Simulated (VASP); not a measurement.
# AlN (P6_3mc) in VASP: a series of runs

The runs below take AlN through single point, with PBE.

Everything below comes from runs of VASP 6.6.1. Logs are shortened: lines on timing, memory, paths and dates and some standing lists are left out, and cuts for length are marked.

**What was measured.**

“Self-assembly of well-separated AlN nanowires directly on sputtered metallic TiN films”, 2019, arxiv:1910.07391 quotes, for a bulk crystal of AlN at 10 K: band gap 6.034 eV (an exciton energy, a little under the gap).

The results are compared with them further down.

## 1. The cell of the first run

Symmetry: P6_3mc, No. 186, hexagonal system. The conventional cell has a = 3.092 Å, b = 3.092 Å, c = 4.948 Å, α = 90.00°, β = 90.00°, γ = 120.00°. Al (site symmetry 3m) has 4 N at 1.88 Å within 2.5 Å. Within 2.5 Å of N (site symmetry 3m) lie 4 Al at 1.88 Å.

## 2. Single point, PBE

The input, INCAR:

```
SYSTEM = AlN
PREC = Accurate ; ENCUT = 600
EDIFF = 1E-6 ; ISMEAR = 0
SIGMA = 0.01 ; LREAL = .False.
LASPH = .True. ; NELM = 120
ALGO = Normal ; ISIF = 2
LWAVE = .False. ; LCHARG = .False.
GGA = PE ; NBANDS = 16
GGA_COMPAT = .False.
```

The input, KPOINTS:

```
regular mesh
0
Gamma
  12 12 4
  0 0 0
```

The input, POSCAR:

```
AlN
1.0
    3.0921067530      0.0000000000      0.0000000000
   -1.5460533765      2.6778429179      0.0000000000
    0.0000000000      0.0000000000      4.9475694625
Al N
2 2
Direct
    0.3333333333      0.6666666667      0.0000000000
    0.6666666667      0.3333333333      0.5000000000
    0.3333333333      0.6666666667      0.3800000000
    0.6666666667      0.3333333333      0.8800000000
```

Potentials or basis: VASP PAW PBE potentials, release 64 (Al, N).

Command:

```console
> cat potpaw_PBE.64/Al/POTCAR potpaw_PBE.64/N/POTCAR > POTCAR
> mpirun -np 1 vasp_std > vasp.out
```

OUTCAR:

```text
SYSTEM = AlN
   PREC = Accurate
   ENCUT = 600
   EDIFF = 1E-6
   ISMEAR = 0
   LREAL = .False.
   LASPH = .True.
   NELM = 120
   ISIF = 2
   GGA = PE

 ion  position               nearest neighbor table
   1  0.333  0.667  0.000-   3 1.88   4 1.88   4 1.88   4 1.88   2 3.05   2 3.05   2 3.05   2 3.05
                             2 3.05   2 3.05
   2  0.667  0.333  0.500-   4 1.88   3 1.88   3 1.88   3 1.88   1 3.05   1 3.05   1 3.05   1 3.05
                             1 3.05   1 3.05
   3  0.333  0.667  0.380-   1 1.88   2 1.88   2 1.88   2 1.88
   4  0.667  0.333  0.880-   2 1.88   1 1.88   1 1.88   1 1.88

  LATTYP: Found a hexagonal cell.
 ALAT       =     3.0921067530
 C/A-ratio  =     1.6000642467

  Lattice vectors:

 A1 = (   3.0921067530,   0.0000000000,   0.0000000000)
 A2 = (  -1.5460533765,   2.6778429179,   0.0000000000)
 A3 = (   0.0000000000,   0.0000000000,   4.9475694625)

Analysis of symmetry for initial positions (statically):
=====================================================================
 Subroutine PRICEL returns:
 Original cell was already a primitive cell.

 Routine SETGRP: Setting up the symmetry group for a
 hexagonal supercell.

 Subroutine GETGRP returns: Found 12 space group operations
 (whereof  6 operations were pure point group operations)
 out of a pool of 24 trial point group operations.

The static configuration has the point symmetry C_3v.
 The point group associated with its full space group is C_6v.

Analysis of symmetry for dynamics (positions and initial velocities):
=====================================================================
 Subroutine PRICEL returns:
 Original cell was already a primitive cell.

 Routine SETGRP: Setting up the symmetry group for a
 hexagonal supercell.

 Subroutine GETGRP returns: Found 12 space group operations
 (whereof  6 operations were pure point group operations)
 out of a pool of 24 trial point group operations.

The dynamic configuration has the point symmetry C_3v.
 The point group associated with its full space group is C_6v.

 Subroutine INISYM returns: Found 12 space group operations
 (whereof  6 operations are pure point group operations),
 and found     1 'primitive' translations

----------------------------------------------------------------------------------------

                                     Primitive cell

  volume of cell :      40.9667

  direct lattice vectors                    reciprocal lattice vectors
     3.092106753  0.000000000  0.000000000     0.323404099  0.186717450  0.000000000
[... 96 lines left out ...]
   ISIF   =      2    stress and relaxation
   ISYM   =      2    0-nonsym 1-usesym 2-fastsym
   POTIM  = 0.5000    time-step for ionic-motion
   TEBEG  =    0.0;   TEEND  =   0.0 temperature during run
   PSTRESS=    0.0 pullay stress
   NELECT =      16.0000    total number of electrons
   NUPDOWN=      -1.0000    fix difference up-down
   EMIN   =  10.00;   EMAX   =-10.00  energy-range for DOS
   EFERMI =   0.00;   METHOD = LEGACY
   ISMEAR =     0;   SIGMA  =   0.01  broadening in eV -4-tet -1-fermi 0-gaus
   EFERMI_NEDOS =   21; number of points for ismear=-14 and -15
   IALGO  =     38    algorithm
   IMIX   =      4    mixing-type and parameters
     AMIX     =   0.40;   BMIX     =  1.00
     AMIX_MAG =   1.60;   BMIX_MAG =  1.00
  volume/ion in A,a.u.               =      10.24        69.11
  Fermi-wavevector in a.u.,A,eV,Ry     =   1.196661  2.261361 19.483497  1.431997
  Thomas-Fermi vector in A             =   2.332595
   LORBIT       =      0    0 simple, 1 ext, 2 COOP (PROOUT), +10 PAW based schemes
   GGA     = PE    functional components
   LHFCALC =     F    Hartree Fock is set to
   AEXX    =    0.0000 exact exchange contribution
   IVDW    =     0    specifies the selected vdW correction
   LEPSILON=     F    determine dielectric tensor
   LRPA    =     F    only Hartree local field effects (RPA)
 non-spin polarized calculation
 Gauss-broadening in eV      SIGMA  =   0.01
  energy-cutoff  :      600.00
  volume of cell :       40.97
 maximum number of plane-waves:      1387
 NGX is ok and might be reduce to    28

 number of electron      16.0000000 magnetization

 Free energy of the ion-electron system (eV)
  ---------------------------------------------------
  ext. energy  EPLUGINS =         0.00000000
  ---------------------------------------------------
  free energy    TOTEN  =       -29.74464730 eV

  energy without entropy =      -29.74464730  energy(sigma->0) =      -29.74464730

 E-fermi :   6.4389     XC(G=0): -10.9952

 val. band max:        6.3170859209   @ k =   0.0000   0.0000   0.0000
 cond. band min:      10.7200003122   @ k =   0.0000   0.0000   0.0000
 fundamental gap:      4.4029143913
 Fermi energy:         6.4389129651

 k-point     1 :       0.0000    0.0000    0.0000
  band No.  band energies     occupation
      1      -8.9649      2.00000
      2      -6.7535      2.00000
      3       0.2529      2.00000
      4       5.4761      2.00000
      5       5.4761      2.00000
      6       6.1327      2.00000
[... 433 lines left out ...]
      3       1.2786      2.00000
      4       2.2492      2.00000
      5       3.2999      2.00000
      6       4.6420      2.00000
[... 8 lines left out ...]
     15      18.9405      0.00000
     16      20.6826      0.00000

 [... further k-points ...]

------------------------ aborting loop because EDIFF is reached ----------------------------------------

  FORCE on cell =-STRESS in cart. coord.  units (eV):
  Direction    XX          YY          ZZ          XY          YZ          ZX
  --------------------------------------------------------------------------------------
  -------------------------------------------------------------------------------------
  Total        1.8423475      1.8423474      2.2349313      0.0000000      0.0000000     -0.0000000
  in kB       72.0527655     72.0527611     87.4064106      0.0000000      0.0000000     -0.0000000
  external PRESSURE =      77.1706457 kB  Pullay stress =       0.0000000 kB

 VOLUME and BASIS-vectors are now :
 -----------------------------------------------------------------------------
  energy-cutoff  :      600.00
  volume of cell :       40.97
      direct lattice vectors                 reciprocal lattice vectors
     3.092106753  0.000000000  0.000000000     0.323404099  0.186717450  0.000000000
    -1.546053376  2.677842918  0.000000000     0.000000000  0.373434899  0.000000000
     0.000000000  0.000000000  4.947569462     0.000000000  0.000000000  0.202119446

 POSITION                                       TOTAL-FORCE (eV/Angst)
 -----------------------------------------------------------------------------------
     -0.00000      1.78523      0.00000         0.000000     -0.000000     -0.144909
      1.54605      0.89261      2.47378         0.000000     -0.000000     -0.144909
     -0.00000      1.78523      1.88008        -0.000000      0.000000      0.144909
      1.54605      0.89261      4.35386        -0.000000     -0.000000      0.144909
 -----------------------------------------------------------------------------------
    total drift:                               -0.000000      0.000000     -0.000835

  FREE ENERGIE OF THE ION-ELECTRON SYSTEM (eV)
  ---------------------------------------------------
  free  energy   TOTEN  =       -29.7446473042 eV

  energy  without entropy=      -29.7446473042  energy(sigma->0) =      -29.74464730
```

stdout:

```text
POSCAR found type information on POSCAR AlN
 POSCAR found :  2 types and       4 ions
 scaLAPACK will be used
 LDA part: xc-table for (Slater+PW92), standard interpolation
 POSCAR, INCAR and KPOINTS ok, starting setup
 FFT: planning ... GRIDC
 FFT: planning ... GRID_SOFT
 FFT: planning ... GRID
 WAVECAR not read
 entering main loop
```

Run time: 59 s. Hardware: 1 thread of Intel Xeon 8481C, shared host; peak memory 0.19 GiB.

What came out:

* Free energy: -29.7446 eV
* Pressure: 7.7 GPa
* Largest force: 0.145 eV/Å
* Band gap on the k mesh: 4.40 eV

Forces on the atoms (eV/Å):
```
Al   0.000  0.000 -0.145
Al   0.000  0.000 -0.145
N    0.000  0.000  0.145
N    0.000  0.000  0.145
```

Levels at points of the mesh, in eV from the valence-band top:
| k point | band 4 | band 5 | band 6 | band 7 | band 8 | band 9 | band 10 | band 11 | band 12 | band 13 |
| --- | --- | --- | --- | --- | --- | --- | --- | --- | --- | --- |
| (0.00, 0.00, 0.00) | -0.84 | -0.84 | -0.18 | -0.18 | 0.00 | 4.40 | 6.84 | 10.78 | 11.31 | 11.31 |
| (0.50, 0.00, 0.00) | -4.18 | -3.38 | -2.09 | -1.80 | -0.66 | 5.86 | 5.90 | 8.38 | 10.45 | 11.03 |
| (0.00, 0.00, 0.50) | -3.35 | -0.52 | -0.52 | -0.52 | -0.52 | 6.65 | 6.65 | 10.51 | 10.51 | 11.63 |
| (0.50, 0.00, 0.50) | -5.65 | -1.45 | -1.45 | -1.37 | -1.37 | 5.40 | 5.40 | 9.42 | 9.42 | 12.07 |

Caveat: the cell stands under pressure. Expect the measured gap to be larger: semilocal functionals such as PBE lack the derivative discontinuity.

## 3. Single point, PBE

This run uses another cell than the first one, of 10.03 Å³/atom.

The input, INCAR:

```
PREC = Accurate ; ENCUT = 600
EDIFF = 1E-6 ; ISMEAR = 0
SIGMA = 0.01 ; LREAL = False
LASPH = True ; NELM = 120
ALGO = Normal ; ISIF = 2
LWAVE = False ; LCHARG = False
GGA = PE ; NBANDS = 16
GGA_COMPAT = False
```

The input, KPOINTS:

```
regular mesh
0
Gamma
  12 12 4
```

The input, POSCAR:

```
AlN
1.0
    3.0709272750      0.0000000000      0.0000000000
   -1.5354636375      2.6595009524      0.0000000000
    0.0000000000      0.0000000000      4.9136809369
Al N
2 2
Direct
    0.3333333333      0.6666666667      0.0000000000
    0.6666666667      0.3333333333      0.5000000000
    0.3333333333      0.6666666667      0.3800000000
    0.6666666667      0.3333333333      0.8800000000
```

Potentials or basis: VASP PAW PBE potentials, release 64 (Al, N).

Command:

```console
> cat potpaw_PBE.64/Al/POTCAR potpaw_PBE.64/N/POTCAR > POTCAR
> mpirun -np 1 vasp_std > vasp.out
```

Wall time 37 s (1 thread of Intel Xeon 8481C, shared host); peak memory 0.19 GiB.

It converged, with:

| Quantity | Value |
| --- | --- |
| Free energy | -29.6910 eV |
| Pressure | 12.5 GPa |
| Largest force | 0.161 eV/Å |
| Band gap on the k mesh | 4.59 eV |

Forces on the atoms (eV/Å):
```
Al   0.000  0.000 -0.161
Al   0.000  0.000 -0.161
N    0.000  0.000  0.161
N    0.000  0.000  0.161
```

Stress tensor (GPa, compression positive):
```
12.07  0.00  0.00
 0.00 12.07  0.00
 0.00  0.00 13.47
```

Levels at points of the mesh, in eV from the valence-band top:
| k point | band 6 | band 7 | band 8 | band 9 | band 10 | band 11 |
| --- | --- | --- | --- | --- | --- | --- |
| (0.00, 0.00, 0.00) | -0.19 | -0.19 | 0.00 | 4.59 | 7.02 | 10.95 |
| (0.50, 0.00, 0.00) | -2.12 | -1.83 | -0.67 | 5.91 | 5.97 | 8.56 |
| (0.00, 0.00, 0.50) | -0.53 | -0.53 | -0.53 | 6.83 | 6.83 | 10.68 |
| (0.50, 0.00, 0.50) | -1.47 | -1.39 | -1.39 | 5.47 | 5.47 | 9.54 |

Caveat: the cell stands under pressure.

## 4. Single point, PBE

This run uses another cell than the first one, of 10.66 Å³/atom.

The input, INCAR:

```
ALGO = Normal
EDIFF = 1E-6
ENCUT = 600
GGA = PE
GGA_COMPAT = False
ISIF = 2
ISMEAR = 0
LASPH = True
LCHARG = False
LREAL = False
LWAVE = False
NBANDS = 16
NELM = 120
PREC = Accurate
SIGMA = 0.01
```

The input, KPOINTS:

```
k-points
0
Gamma
  12 12 4
```

The input, POSCAR:

```
AlN
1.0
    3.1336164949      0.0000000000      0.0000000000
   -1.5668082474      2.7137914077      0.0000000000
    0.0000000000      0.0000000000      5.0139877163
Al N
2 2
Direct
    0.3333333333      0.6666666667      0.0000000000
    0.6666666667      0.3333333333      0.5000000000
    0.3333333333      0.6666666667      0.3800000000
    0.6666666667      0.3333333333      0.8800000000
```

Command:

```console
> cat potpaw_PBE.64/Al/POTCAR potpaw_PBE.64/N/POTCAR > POTCAR
> mpirun -np 1 vasp_std > vasp.out
```

It took 26 s on 1 thread of Intel Xeon 8481C, shared host; peak memory 0.19 GiB.

Results (log left out):

```yaml
Free_energy: -29.7822 eV
Pressure: -0.6 GPa
Largest_force: 0.114 eV/Å
Band_gap_on_the_k_mesh: 4.05 eV
```

Forces in eV/Å, atoms in the order of the input:
```
Al   0.000  0.000 -0.114
Al   0.000  0.000 -0.114
N    0.000  0.000  0.114
N    0.000  0.000  0.114
```

Stress tensor (GPa, compression positive):
```
-1.21  0.00  0.00
 0.00 -1.21  0.00
 0.00  0.00  0.55
```

Levels at points of the mesh, in eV from the valence-band top:
```csv
k point,band 6,band 7,band 8,band 9,band 10,band 11
"(0.00, 0.00, 0.00)",-0.18,-0.18,0.00,4.05,6.49,10.46
"(0.50, 0.00, 0.00)",-2.03,-1.74,-0.65,5.76,5.78,8.03
"(0.00, 0.00, 0.50)",-0.51,-0.51,-0.51,6.30,6.30,10.18
"(0.50, 0.00, 0.50)",-1.42,-1.33,-1.33,5.26,5.26,9.17
```

## 5. Overview

```tsv
cell	gap on the mesh (eV)	pressure (GPa)	largest force (eV/Å)
a = 3.092, b = 3.092, c = 4.948 Å, angles 90.0, 90.0, 120.0°, 4 atoms	4.40	7.7	0.14
a = 3.071, b = 3.071, c = 4.914 Å, angles 90.0, 90.0, 120.0°, 4 atoms	4.59	12.5	0.16
a = 3.134, b = 3.134, c = 5.014 Å, angles 90.0, 90.0, 120.0°, 4 atoms	4.05	-0.6	0.11
```

Alike in all rows: task single point; level PBE; potentials or basis VASP PAW PBE potentials, release 64 (Al, N); no spin polarisation; k mesh 12 × 12 × 4; cutoff (eV) 600; smearing gaussian 0.01 eV.

Caveats: the cell stands under pressure (at least some runs).

Absolute energies hang on the potentials; compare differences alone.

## 6. Against experiment

Step 4. A measured gap of AlN is 6.034 eV (an exciton energy, a little under the gap; 10 K; quoted in “Self-assembly of well-separated AlN nanowires directly on sputtered metallic TiN films”, 2019, arxiv:1910.07391); the calculated 4.05 eV misses it by -1.98 eV. 2 values of this kind are on record (6.034 to 6.0343 eV); this one was drawn at random. The value is that of PBE on a finite k mesh, which can miss the band edges, without temperature or zero-point motion. Semilocal functionals fall short of measured gaps as a rule.
